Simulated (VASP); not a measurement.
# Ga2SeS3 (P4mm) in VASP: single point with PBE

Aim: the single point of Ga2SeS3 with PBE.

Program: VASP 6.6.1. These are calculated values, not measurements. Logs are shortened: lines on timing, memory, paths and dates and some standing lists are left out, and cuts for length are marked.

## Step 1: The cell of the first run

The structure is tetragonal, space group P4mm (No. 99). Conventional cell: a = 3.593 Å, b = 3.593 Å, c = 9.736 Å, α = 90.00°, β = 90.00°, γ = 90.00°. Ga (site symmetry 4mm) has 4 S at 2.54 Å and 1 Se at 2.80 Å and 8 Ga at 3.48 to 3.59 Å within 3.6 Å. Within 3.2 Å of Ga (site symmetry 4mm) lie 1 S at 2.45 Å and 4 Se at 2.58 Å. Within 3.4 Å of Se (site symmetry 4mm) lie 5 Ga at 2.58 to 2.80 Å. S (site symmetry 2mm) has 4 S at 2.54 Å within 3.4 Å. S (site symmetry 4mm) has 5 Ga at 2.45 to 2.54 Å within 3.2 Å.

The cell was generated, and may not be a known phase.

## Step 2: Single point, PBE

File INCAR:

```
PREC = Accurate
ENCUT = 500
EDIFF = 1E-6
ISMEAR = 0
SIGMA = 0.15
LREAL = F
LASPH = T
NELM = 120
ALGO = Normal
ISIF = 2
LWAVE = F
LCHARG = F
GGA = PE
NBANDS = 34
GGA_COMPAT = F
```

File KPOINTS:

```
regular mesh
0
Gamma
  3 3 2
```

File POSCAR:

```
Ga2SeS3
1.0
    3.5933506289      0.0000000000      0.0000000000
    0.0000000000      3.5933506289      0.0000000000
    0.0000000000      0.0000000000      9.7360082165
Ga Se S
2 1 3
Direct
    0.5000000000      0.5000000000      0.3616289075
    0.0000000000      0.0000000000      0.6055239456
    0.5000000000      0.5000000000      0.6493727721
    0.5000000000      0.0000000000      1.0148988187
    0.0000000000      0.5000000000      1.0148988187
    0.0000000000      0.0000000000      0.3536767674
```

Potentials or basis: VASP PAW PBE potentials, release 64 (Ga_d, Se, S).

The run is started by

```bash
> cat potpaw_PBE.64/Ga_d/POTCAR potpaw_PBE.64/Se/POTCAR potpaw_PBE.64/S/POTCAR > POTCAR
> mpirun -np 1 vasp_std > vasp.out
```

OUTCAR:

```text
PREC = Accurate
   ENCUT = 500
   EDIFF = 1E-6
   ISMEAR = 0
   LREAL = F
   LASPH = T
   NELM = 120
   ISIF = 2
   GGA = PE

 ion  position               nearest neighbor table
   1  0.500  0.500  0.362-   6 2.54   6 2.54   6 2.54   6 2.54   3 2.80
   2  0.000  0.000  0.606-   6 2.45   3 2.58   3 2.58   3 2.58   3 2.58
   3  0.500  0.500  0.649-   2 2.58   2 2.58   2 2.58   2 2.58   1 2.80
   4  0.500  0.000  0.015-   5 2.54   5 2.54   5 2.54   5 2.54
   5  0.000  0.500  0.015-   4 2.54   4 2.54   4 2.54   4 2.54
   6  0.000  0.000  0.354-   2 2.45   1 2.54   1 2.54   1 2.54   1 2.54

  LATTYP: Found a simple tetragonal cell.
 ALAT       =     3.5933506289
 C/A-ratio  =     2.7094512120

  Lattice vectors:

 A1 = (   3.5933506289,   0.0000000000,   0.0000000000)
 A2 = (   0.0000000000,   3.5933506289,   0.0000000000)
 A3 = (   0.0000000000,   0.0000000000,   9.7360082165)

Analysis of symmetry for initial positions (statically):
=====================================================================
 Subroutine PRICEL returns:
 Original cell was already a primitive cell.

 Routine SETGRP: Setting up the symmetry group for a
 simple tetragonal supercell.

 Subroutine GETGRP returns: Found  8 space group operations
 (whereof  8 operations were pure point group operations)
 out of a pool of 16 trial point group operations.

The static configuration has the point symmetry C_4v.

Analysis of symmetry for dynamics (positions and initial velocities):
=====================================================================
 Subroutine PRICEL returns:
 Original cell was already a primitive cell.

 Routine SETGRP: Setting up the symmetry group for a
 simple tetragonal supercell.

 Subroutine GETGRP returns: Found  8 space group operations
 (whereof  8 operations were pure point group operations)
 out of a pool of 16 trial point group operations.

The dynamic configuration has the point symmetry C_4v.

 Subroutine INISYM returns: Found  8 space group operations
 (whereof  8 operations are pure point group operations),
 and found     1 'primitive' translations

----------------------------------------------------------------------------------------

                                     Primitive cell

  volume of cell :     125.7130

  direct lattice vectors                    reciprocal lattice vectors
     3.593350629  0.000000000  0.000000000     0.278291796  0.000000000  0.000000000
     0.000000000  3.593350629  0.000000000     0.000000000  0.278291796  0.000000000
     0.000000000  0.000000000  9.736008217     0.000000000  0.000000000  0.102711499

  length of vectors
     3.593350629  3.593350629  9.736008217     0.278291796  0.278291796  0.102711499

  position of ions in fractional coordinates (direct lattice)
     0.500000000  0.500000000  0.361628907
     0.000000000  0.000000000  0.605523946
     0.500000000  0.500000000  0.649372772
     0.500000000  0.000000000  0.014898819
     0.000000000  0.500000000  0.014898819
     0.000000000  0.000000000  0.353676767

  ion indices of the primitive-cell ions
   primitive index   ion index
                 1           1
                 2           2
                 3           3
                 4           4
                 5           5
                 6           6

----------------------------------------------------------------------------------------

 KPOINTS: regular mesh

Automatic generation of k-mesh.
 Grid dimensions read from file:
 generate k-points for:    3    3    2

 Generating k-lattice:

  Cartesian coordinates                     Fractional coordinates (reciprocal lattice)
     0.092763932  0.000000000  0.000000000     0.333333333  0.000000000  0.000000000
     0.000000000  0.092763932  0.000000000     0.000000000  0.333333333  0.000000000
     0.000000000  0.000000000  0.051355750     0.000000000  0.000000000  0.500000000

  Length of vectors
     0.092763932  0.092763932  0.051355750

  Shift w.r.t. Gamma in fractional coordinates (k-lattice)
     0.000000000  0.000000000  0.000000000

 Subroutine IBZKPT returns following result:
 ===========================================

 Found      6 irreducible k-points:

 Following reciprocal coordinates:
            Coordinates               Weight
  0.000000  0.000000  0.000000      1.000000
  0.333333  0.000000  0.000000      4.000000
  0.333333  0.333333  0.000000      4.000000
  0.000000  0.000000  0.500000      1.000000
  0.333333  0.000000  0.500000      4.000000
  0.333333  0.333333  0.500000      4.000000
   k-points           NKPTS =      6   k-points in BZ     NKDIM =      6   number of bands    NBANDS=     34
   number of dos      NEDOS =    301   number of ions     NIONS =      6
   total plane-waves  NPLWV =  56448
   dimension x,y,z NGX =    28 NGY =   28 NGZ =   72
   dimension x,y,z NGXF=    56 NGYF=   56 NGZF=  144
   ions per type =               2   1   3
   NGX,Y,Z   is equivalent  to a cutoff of  12.95, 12.95, 12.29 a.u.
   NGXF,Y,Z  is equivalent  to a cutoff of  25.91, 25.91, 24.59 a.u.
 SYSTEM =  unknown system
   PREC   = accura    normal or accurate (medium, high low for compatibility)
   ISTART =      0    job   : 0-new  1-cont  2-samecut
   ICHARG =      2    charge: 1-file 2-atom 10-const
   ISPIN  =      1    spin polarized calculation?
   LNONCOLLINEAR =      F non collinear calculations
   LSORBIT =      F    spin-orbit coupling
   LASPH  =      T    aspherical Exc in radial PAW
   ENCUT  =  500.0 eV  36.75 Ry    6.06 a.u.   6.55  6.55 17.75*2*pi/ulx,y,z
   NELM   =    120;   NELMIN=  2; NELMDL= -5     # of ELM steps
   EDIFF  = 0.1E-05   stopping-criterion for ELM
   LREAL  =      F    real-space projection
   EDIFFG = 0.1E-04   stopping-criterion for IOM
   NSW    =      0    number of steps for IOM
   IBRION =     -1    ionic relax: 0-MD 1-quasi-New 2-CG
   NFREE  =      0    steps in history (QN), initial steepest desc. (CG)
   ISIF   =      2    stress and relaxation
   ISYM   =      2    0-nonsym 1-usesym 2-fastsym
   POTIM  = 0.5000    time-step for ionic-motion
   TEBEG  =    0.0;   TEEND  =   0.0 temperature during run
   PSTRESS=    0.0 pullay stress
   NELECT =      50.0000    total number of electrons
   NUPDOWN=      -1.0000    fix difference up-down
   EMIN   =  10.00;   EMAX   =-10.00  energy-range for DOS
   EFERMI =   0.00;   METHOD = LEGACY
   ISMEAR =     0;   SIGMA  =   0.15  broadening in eV -4-tet -1-fermi 0-gaus
   EFERMI_NEDOS =   21; number of points for ismear=-14 and -15
   IALGO  =     38    algorithm
   IMIX   =      4    mixing-type and parameters
     AMIX     =   0.40;   BMIX     =  1.00
     AMIX_MAG =   1.60;   BMIX_MAG =  1.00
  volume/ion in A,a.u.               =      20.95       141.39
  Fermi-wavevector in a.u.,A,eV,Ry     =   1.203940  2.275116 19.721253  1.449471
  Thomas-Fermi vector in A             =   2.339679
   LORBIT       =      0    0 simple, 1 ext, 2 COOP (PROOUT), +10 PAW based schemes
   GGA     = PE    functional components
   LHFCALC =     F    Hartree Fock is set to
   AEXX    =    0.0000 exact exchange contribution
   IVDW    =     0    specifies the selected vdW correction
   LEPSILON=     F    determine dielectric tensor
   LRPA    =     F    only Hartree local field effects (RPA)
 non-spin polarized calculation
 Gauss-broadening in eV      SIGMA  =   0.15
  energy-cutoff  :      500.00
  volume of cell :      125.71
 maximum number of plane-waves:      3244
 NGX is ok and might be reduce to    28

 number of electron      50.0000022 magnetization

 Free energy of the ion-electron system (eV)
  ---------------------------------------------------
  ext. energy  EPLUGINS =         0.00000000
  ---------------------------------------------------
  free energy    TOTEN  =       -21.51749727 eV

  energy without entropy =      -21.44609986  energy(sigma->0) =      -21.48179856

 E-fermi :   4.2745     XC(G=0):  -9.7826

 val. band max:        4.2639990037   @ k =   0.3333   0.0000   0.0000
 cond. band min:       4.3332697080   @ k =   0.3333   0.3333   0.0000
 fundamental gap:      0.0692707043
 Fermi energy:         4.2744743170

 k-point     1 :       0.0000    0.0000    0.0000
  band No.  band energies     occupation
      1     -10.8961      2.00000
      2     -10.8175      2.00000
      3     -10.6345      2.00000
      4     -10.4751      2.00000
      5     -10.4556      2.00000
      6     -10.4556      2.00000
[... 26 lines left out ...]
     33      10.4379      0.00000
     34      11.1680      0.00000

 k-point     2 :       0.3333    0.0000    0.0000
  band No.  band energies     occupation
      1     -10.6632      2.00000
      2     -10.4954      2.00000
      3     -10.4895      2.00000
      4     -10.4756      2.00000
      5     -10.4727      2.00000
      6     -10.4403      2.00000
[... 26 lines left out ...]
     33       9.2798      0.00000
     34      10.0808      0.00000

 k-point     3 :       0.3333    0.3333    0.0000
  band No.  band energies     occupation
      1     -10.7862      2.00000
      2     -10.7073      2.00000
      3     -10.4842      2.00000
      4     -10.4761      2.00000
      5     -10.4709      2.00000
      6     -10.4370      2.00000
[... 26 lines left out ...]
     33      10.8431      0.00000
     34      11.8978      0.00000

 k-point     4 :       0.0000    0.0000    0.5000
  band No.  band energies     occupation
      1     -10.9032      2.00000
      2     -10.7856      2.00000
      3     -10.6519      2.00000
      4     -10.4751      2.00000
      5     -10.4556      2.00000
      6     -10.4556      2.00000
[... 26 lines left out ...]
     33      10.6586      0.00000
     34      11.7426      0.00000

 k-point     5 :       0.3333    0.0000    0.5000
  band No.  band energies     occupation
      1     -10.6634      2.00000
      2     -10.4954      2.00000
      3     -10.4895      2.00000
      4     -10.4759      2.00000
      5     -10.4727      2.00000
      6     -10.4403      2.00000
[... 26 lines left out ...]
     33       9.2885      0.00000
     34      10.0972      0.00000

 k-point     6 :       0.3333    0.3333    0.5000
  band No.  band energies     occupation
      1     -10.7862      2.00000
      2     -10.7071      2.00000
      3     -10.4842      2.00000
      4     -10.4761      2.00000
      5     -10.4710      2.00000
      6     -10.4370      2.00000
[... 26 lines left out ...]
     33      11.0959      0.00000
     34      11.1828      0.00000

------------------------ aborting loop because EDIFF is reached ----------------------------------------

  FORCE on cell =-STRESS in cart. coord.  units (eV):
  Direction    XX          YY          ZZ          XY          YZ          ZX
  --------------------------------------------------------------------------------------
  -------------------------------------------------------------------------------------
  Total       -0.0996018     -0.0996018      0.6474026      0.0000000      0.0000000      0.0000000
  in kB       -1.2693981     -1.2693981      8.2509675      0.0000000      0.0000000      0.0000000
  external PRESSURE =       1.9040571 kB  Pullay stress =       0.0000000 kB

 VOLUME and BASIS-vectors are now :
 -----------------------------------------------------------------------------
  energy-cutoff  :      500.00
  volume of cell :      125.71
      direct lattice vectors                 reciprocal lattice vectors
     3.593350629  0.000000000  0.000000000     0.278291796  0.000000000  0.000000000
     0.000000000  3.593350629  0.000000000     0.000000000  0.278291796  0.000000000
     0.000000000  0.000000000  9.736008217     0.000000000  0.000000000  0.102711499

 POSITION                                       TOTAL-FORCE (eV/Angst)
 -----------------------------------------------------------------------------------
      1.79668      1.79668      3.52082         0.000000     -0.000000     -0.043715
      0.00000      0.00000      5.89539        -0.000000      0.000000      0.032743
      1.79668      1.79668      6.32230         0.000000      0.000000      0.059484
      1.79668      0.00000      0.14506         0.000000      0.000000     -0.001338
      0.00000      1.79668      0.14506        -0.000000      0.000000     -0.001338
      0.00000      0.00000      3.44340         0.000000      0.000000     -0.045836
 -----------------------------------------------------------------------------------
    total drift:                                0.000000      0.000000     -0.002732

  FREE ENERGIE OF THE ION-ELECTRON SYSTEM (eV)
  ---------------------------------------------------
  free  energy   TOTEN  =       -21.5174972661 eV

  energy  without entropy=      -21.4460998592  energy(sigma->0) =      -21.48179856
```

It took 35 s on 1 thread of Intel Xeon 8481C, shared host; peak memory 0.23 GiB.

What came out:

| Property | Result |
| --- | --- |
| Free energy | -21.5175 eV |
| Pressure | 0.2 GPa |
| Largest force | 0.059 eV/Å |
| Band gap on the k mesh | zero (bands 25 and 26 overlap by 0.02 eV) |

Forces in eV/Å, atoms in the order of the input:
```
Ga   0.000  0.000 -0.044
Ga   0.000  0.000  0.033
Se   0.000  0.000  0.059
S    0.000  0.000 -0.001
S    0.000  0.000 -0.001
S    0.000  0.000 -0.046
```

Stress tensor (GPa, compression positive):
```
-0.13  0.00  0.00
 0.00 -0.13  0.00
 0.00  0.00  0.83
```

Levels at points of the mesh, in eV from the Fermi level:
```
           k point  band 23  band 24  band 25  band 26  band 27  band 28
(0.00, 0.00, 0.00)    -1.97    -1.04    -0.73     0.87     3.26     3.26
(0.00, 0.00, 0.50)    -1.96    -1.02    -0.73     0.87     3.26     3.26
```

Caveat: the k points lie up to 0.58 Å⁻¹ apart; this functional lacks dispersion, which binds layers or chains, so the pressure and a relaxed spacing across them are unreliable.

The gap in the log of VASP goes by the Fermi energy; the results here count the filled bands.